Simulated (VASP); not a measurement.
# Mg2Si (P1) in VASP: single point with PBE

Aim: the single point of Mg2Si with PBE.

Program: VASP 6.6.1. These are calculated values, not measurements. Logs are shortened: lines on timing, memory, paths and dates and some standing lists are left out, and cuts for length are marked.

**1. The cell of the first run**

The typed cell holds 3 atoms: a = 4.483 Å, b = 4.483 Å, c = 4.483 Å, α = 60.00°, β = 60.00°, γ = 60.00°.

**2. Single point, PBE**

INCAR

```
SYSTEM = Mg2Si
PREC = Accurate
ENCUT = 520
EDIFF = 1E-6
ISMEAR = 0
SIGMA = 0.1
LREAL = .FALSE.
LASPH = .TRUE.
NELM = 120
ALGO = Normal
ISIF = 2
LWAVE = .FALSE.
LCHARG = .FALSE.
GGA = PE
NBANDS = 11
GGA_COMPAT = .FALSE.
```

KPOINTS

```
Automatic mesh
0
Gamma
  2 2 2
  0.1 0.31 0.04
```

POSCAR

```
Mg2Si
1.0
    0.0000000000      3.1698179195      3.1698179195
    3.1698179195      0.0000000000      3.1698179195
    3.1698179195      3.1698179195      0.0000000000
Mg Si
2 1
Direct
    0.2422347338      0.2591726152      0.2576999754
    0.7696505168      0.7444538014      0.7278250860
   -0.0035841175     -0.0040882474      0.0136399002
```

Potentials or basis: VASP PAW PBE potentials, release 64 (Mg, Si).

Run with:

```bash
> cat potpaw_PBE.64/Mg/POTCAR potpaw_PBE.64/Si/POTCAR > POTCAR
> mpirun -np 1 vasp_std > vasp.out
```

OUTCAR:

```text
SYSTEM = Mg2Si
   PREC = Accurate
   ENCUT = 520
   EDIFF = 1E-6
   ISMEAR = 0
   LREAL = .FALSE.
   LASPH = .TRUE.
   NELM = 120
   ISIF = 2
   GGA = PE

 ion  position               nearest neighbor table
   1  0.242  0.259  0.258-   3 2.70   3 2.76   3 2.76   3 2.77   2 3.03   2 3.13   2 3.17   2 3.18
                             2 3.21   2 3.31
   2  0.770  0.744  0.728-   3 2.61   3 2.74   3 2.80   3 2.83   1 3.03   1 3.13   1 3.17   1 3.18
                             1 3.21   1 3.31
   3  0.996  0.996  0.014-   2 2.61   1 2.70   2 2.74   1 2.76   1 2.76   1 2.77   2 2.80   2 2.83

  LATTYP: Found a face centered cubic cell.
 ALAT       =     6.3396358390

  Lattice vectors:

 A1 = (   0.0000000000,   3.1698179195,   3.1698179195)
 A2 = (   3.1698179195,   0.0000000000,   3.1698179195)
 A3 = (   3.1698179195,   3.1698179195,   0.0000000000)

Analysis of symmetry for initial positions (statically):
=====================================================================
 Subroutine PRICEL returns:
 Original cell was already a primitive cell.

 Routine SETGRP: Setting up the symmetry group for a
 face centered cubic supercell.

 Subroutine GETGRP returns: Found  1 space group operations
 (whereof  1 operations were pure point group operations)
 out of a pool of 48 trial point group operations.

The static configuration has the point symmetry C_1 .

Analysis of symmetry for dynamics (positions and initial velocities):
=====================================================================
 Subroutine PRICEL returns:
 Original cell was already a primitive cell.

 Routine SETGRP: Setting up the symmetry group for a
 face centered cubic supercell.

 Subroutine GETGRP returns: Found  1 space group operations
 (whereof  1 operations were pure point group operations)
 out of a pool of 48 trial point group operations.

The dynamic configuration has the point symmetry C_1 .

 Subroutine INISYM returns: Found  1 space group operations
 (whereof  1 operations are pure point group operations),
 and found     1 'primitive' translations

----------------------------------------------------------------------------------------

                                     Primitive cell

  volume of cell :      63.6990

  direct lattice vectors                    reciprocal lattice vectors
     0.000000000  3.169817919  3.169817919    -0.157737767  0.157737767  0.157737767
     3.169817919  0.000000000  3.169817919     0.157737767 -0.157737767  0.157737767
     3.169817919  3.169817919  0.000000000     0.157737767  0.157737767 -0.157737767

  length of vectors
     4.482799492  4.482799492  4.482799492     0.273209826  0.273209826  0.273209826

  position of ions in fractional coordinates (direct lattice)
     0.242234734  0.259172615  0.257699975
     0.769650517  0.744453801  0.727825086
     0.996415883  0.995911753  0.013639900

  ion indices of the primitive-cell ions
   primitive index   ion index
                 1           1
                 2           2
                 3           3

----------------------------------------------------------------------------------------

 KPOINTS: Automatic mesh

Automatic generation of k-mesh.
 Grid dimensions read from file:
 generate k-points for:    2    2    2

 Generating k-lattice:

  Cartesian coordinates                     Fractional coordinates (reciprocal lattice)
    -0.078868883  0.078868883  0.078868883     0.500000000  0.000000000  0.000000000
     0.078868883 -0.078868883  0.078868883     0.000000000  0.500000000  0.000000000
     0.078868883  0.078868883 -0.078868883     0.000000000  0.000000000  0.500000000

  Length of vectors
     0.136604913  0.136604913  0.136604913

  Shift w.r.t. Gamma in fractional coordinates (k-lattice)
     0.100000000  0.310000000  0.040000000

 Subroutine IBZKPT returns following result:
 ===========================================

 Found    192 irreducible k-points:

 Following reciprocal coordinates:
            Coordinates               Weight
  0.050000  0.155000  0.020000      2.000000
  0.020000  0.050000  0.155000      2.000000
  0.155000  0.020000  0.050000      2.000000
  0.155000  0.135000  0.105000      2.000000
  0.050000 -0.105000  0.030000      2.000000
  0.020000 -0.030000 -0.135000      2.000000
[... 16 lines left out ...]
 -0.155000 -0.050000 -0.020000      2.000000
 -0.020000 -0.155000 -0.050000      2.000000
 [... further k-points ...]
   k-points           NKPTS =    192   k-points in BZ     NKDIM =    192   number of bands    NBANDS=     11
   number of dos      NEDOS =    301   number of ions     NIONS =      3
   total plane-waves  NPLWV =  46656
   dimension x,y,z NGX =    36 NGY =   36 NGZ =   36
   dimension x,y,z NGXF=    72 NGYF=   72 NGZF=   72
   ions per type =               2   1
   NGX,Y,Z   is equivalent  to a cutoff of  13.35, 13.35, 13.35 a.u.
   NGXF,Y,Z  is equivalent  to a cutoff of  26.70, 26.70, 26.70 a.u.
 SYSTEM =  Mg2Si
   PREC   = accura    normal or accurate (medium, high low for compatibility)
   ISTART =      0    job   : 0-new  1-cont  2-samecut
   ICHARG =      2    charge: 1-file 2-atom 10-const
   ISPIN  =      1    spin polarized calculation?
   LNONCOLLINEAR =      F non collinear calculations
   LSORBIT =      F    spin-orbit coupling
   LASPH  =      T    aspherical Exc in radial PAW
   ENCUT  =  520.0 eV  38.22 Ry    6.18 a.u.   8.34  8.34  8.34*2*pi/ulx,y,z
   NELM   =    120;   NELMIN=  2; NELMDL= -5     # of ELM steps
   EDIFF  = 0.1E-05   stopping-criterion for ELM
   LREAL  =      F    real-space projection
   EDIFFG = 0.1E-04   stopping-criterion for IOM
   NSW    =      0    number of steps for IOM
   IBRION =     -1    ionic relax: 0-MD 1-quasi-New 2-CG
   NFREE  =      0    steps in history (QN), initial steepest desc. (CG)
   ISIF   =      2    stress and relaxation
   ISYM   =      2    0-nonsym 1-usesym 2-fastsym
   POTIM  = 0.5000    time-step for ionic-motion
   TEBEG  =    0.0;   TEEND  =   0.0 temperature during run
   PSTRESS=    0.0 pullay stress
   NELECT =       8.0000    total number of electrons
   NUPDOWN=      -1.0000    fix difference up-down
   EMIN   =  10.00;   EMAX   =-10.00  energy-range for DOS
   EFERMI =   0.00;   METHOD = LEGACY
   ISMEAR =     0;   SIGMA  =   0.10  broadening in eV -4-tet -1-fermi 0-gaus
   EFERMI_NEDOS =   21; number of points for ismear=-14 and -15
   IALGO  =     38    algorithm
   IMIX   =      4    mixing-type and parameters
     AMIX     =   0.40;   BMIX     =  1.00
     AMIX_MAG =   1.60;   BMIX_MAG =  1.00
  volume/ion in A,a.u.               =      21.23       143.29
  Fermi-wavevector in a.u.,A,eV,Ry     =   0.819836  1.549266  9.144907  0.672132
  Thomas-Fermi vector in A             =   1.930712
   LORBIT       =      0    0 simple, 1 ext, 2 COOP (PROOUT), +10 PAW based schemes
   GGA     = PE    functional components
   LHFCALC =     F    Hartree Fock is set to
   AEXX    =    0.0000 exact exchange contribution
   IVDW    =     0    specifies the selected vdW correction
   LEPSILON=     F    determine dielectric tensor
   LRPA    =     F    only Hartree local field effects (RPA)
 non-spin polarized calculation
 Gauss-broadening in eV      SIGMA  =   0.10
  energy-cutoff  :      520.00
  volume of cell :       63.70
 maximum number of plane-waves:      1729
 NGX is ok and might be reduce to    36
   NGX = 17   NGY = 17   NGZ = 17

 number of electron       8.0000000 magnetization

 Free energy of the ion-electron system (eV)
  ---------------------------------------------------
  ext. energy  EPLUGINS =         0.00000000
  ---------------------------------------------------
  free energy    TOTEN  =        -8.16892234 eV

  energy without entropy =       -8.16881673  energy(sigma->0) =       -8.16886953

 E-fermi :   3.8834     XC(G=0):  -8.7807

 val. band max:        3.7094149097   @ k =  -0.0300  -0.1350   0.0200
 cond. band min:       4.0724157819   @ k =   0.1550  -0.4800  -0.4500
 fundamental gap:      0.3630008722
 Fermi energy:         3.8833609203

 k-point     1 :       0.0500    0.1550    0.0200
  band No.  band energies     occupation
      1      -5.2609      2.00000
      2       2.3927      2.00000
      3       3.3454      2.00000
      4       3.6467      1.99918
      5       5.8409      0.00000
      6       6.3489      0.00000
      7       6.7036      0.00000
      8       7.1434      0.00000
      9       8.3339      0.00000
     10       8.9350      0.00000
     11      10.4951      0.00000

 k-point     2 :       0.0200    0.0500    0.1550
  band No.  band energies     occupation
      1      -5.2604      2.00000
      2       2.3680      2.00000
      3       3.4066      2.00000
      4       3.6055      1.99992
      5       5.8623      0.00000
      6       6.3512      0.00000
      7       6.7126      0.00000
      8       7.1373      0.00000
      9       8.3233      0.00000
     10       8.8906      0.00000
     11      10.5474      0.00000

 k-point     3 :       0.1550    0.0200    0.0500
  band No.  band energies     occupation
      1      -5.2642      2.00000
      2       2.5348      2.00000
      3       3.3887      2.00000
      4       3.4422      2.00000
      5       5.8276      0.00000
      6       6.3355      0.00000
      7       6.6073      0.00000
      8       7.1682      0.00000
      9       8.4243      0.00000
     10       9.0483      0.00000
     11      10.5019      0.00000
[... 267 lines left out ...]
 k-point    23 :      -0.1550   -0.0500   -0.0200
  band No.  band energies     occupation
      1      -5.2640      2.00000
      2       2.5293      2.00000
      3       3.3618      2.00000
      4       3.4764      2.00000
      5       5.8315      0.00000
      6       6.3089      0.00000
      7       6.6351      0.00000
      8       7.1679      0.00000
      9       8.4213      0.00000
     10       9.0440      0.00000
     11      10.4890      0.00000

 k-point    24 :      -0.0200   -0.1550   -0.0500
  band No.  band energies     occupation
      1      -5.2614      2.00000
      2       2.4135      2.00000
      3       3.3756      2.00000
      4       3.5870      1.99997
      5       5.8430      0.00000
      6       6.3536      0.00000
      7       6.6847      0.00000
      8       7.1461      0.00000
      9       8.3593      0.00000
     10       8.9291      0.00000
     11      10.5439      0.00000

 [... further k-points ...]
[... 5 lines left out ...]
  --------------------------------------------------------------------------------------
  -------------------------------------------------------------------------------------
  Total        0.7616869      0.6191988      0.6256966      0.0963360     -0.2350589     -0.0640051
  in kB       19.1581736     15.5742718     15.7377069      2.4230712     -5.9122711     -1.6098757
  external PRESSURE =      16.8233841 kB  Pullay stress =       0.0000000 kB

 VOLUME and BASIS-vectors are now :
 -----------------------------------------------------------------------------
  energy-cutoff  :      520.00
  volume of cell :       63.70
      direct lattice vectors                 reciprocal lattice vectors
     0.000000000  3.169817919  3.169817919    -0.157737767  0.157737767  0.157737767
     3.169817919  0.000000000  3.169817919     0.157737767 -0.157737767  0.157737767
     3.169817919  3.169817919  0.000000000     0.157737767  0.157737767 -0.157737767

 POSITION                                       TOTAL-FORCE (eV/Angst)
 -----------------------------------------------------------------------------------
      1.63839      1.58470      1.58937        -0.321615      0.069817     -0.004982
      4.66686      4.74672      4.79943         0.565936      0.178766     -0.279302
      3.20009      3.20169      6.31532        -0.244321     -0.248583      0.284284
 -----------------------------------------------------------------------------------
    total drift:                               -0.000029     -0.000020      0.000026

  FREE ENERGIE OF THE ION-ELECTRON SYSTEM (eV)
  ---------------------------------------------------
  free  energy   TOTEN  =        -8.1689223387 eV

  energy  without entropy=       -8.1688167250  energy(sigma->0) =       -8.16886953
```

It took 3.3 min on 1 thread of Intel Xeon 8259CL, shared host; peak memory 0.3 GiB.

What came out:

```
Free energy            : -8.1689 eV
Pressure               : 1.7 GPa
Largest force          : 0.656 eV/Å
Band gap on the k mesh : 0.36 eV, indirect (least direct gap 1.96 eV)
```

Forces on the atoms (eV/Å):
```
Mg  -0.322  0.070 -0.005
Mg   0.566  0.179 -0.279
Si  -0.244 -0.249  0.284
```

Caveat: the k points lie up to 0.86 Å⁻¹ apart. A k mesh can miss the band edges.
